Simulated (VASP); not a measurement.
Ga3Se, 4 atoms in the cell. Symmetry: P4/mmm, No. 123, tetragonal system. Conventional cell: a = 4.194 Å, b = 4.194 Å, c = 4.388 Å, α = 90.00°, β = 90.00°, γ = 90.00°. Within 3.9 Å of Ga (site symmetry mmm) lie 8 Ga at 2.97 to 3.04 Å and 4 Se at 3.04 Å. Ga (site symmetry 4/mmm) has 4 Se at 2.97 Å and 8 Ga at 3.04 Å within 3.9 Å. Within 3.9 Å of Se (site symmetry 4/mmm) lie 12 Ga at 2.97 to 3.04 Å.  This cell differs from its parent crystal: strain -0.030 along x and y, +0.015 along z.

```yaml
Program: VASP 6.6.1
Task: single point
Functional: PBE
Dispersion: D3(BJ)
Potentials_or_basis: VASP PAW PBE potentials, release 64 (Ga_d, Se)
Cutoff: 520 eV
k_mesh: 12 × 12 × 12
Occupations: gaussian, width 0.15 eV
Spin: no spin polarisation
Dipole_correction: no
Further_INCAR_settings: ALGO = Normal; EDIFF = 1e-06; NBANDS = 30
```

Potentials or basis: VASP PAW PBE potentials, release 64 (Ga_d, Se).

Launch:

```sh
$ cat potpaw_PBE.64/Ga_d/POTCAR potpaw_PBE.64/Se/POTCAR > POTCAR
$ mpirun -np 1 vasp_std > vasp.out
```

Hardware: 1 thread of Intel(R) Xeon(R) 6975P-C (Granite Rapids), on a shared host.

Problem. How long does it take, and how much memory?

Solution. It took 110 s on 1 thread of Intel(R) Xeon(R) 6975P-C (Granite Rapids), with other jobs on the host, peak memory 0.47 GiB. Counts: scf iterations 12, k points 196.
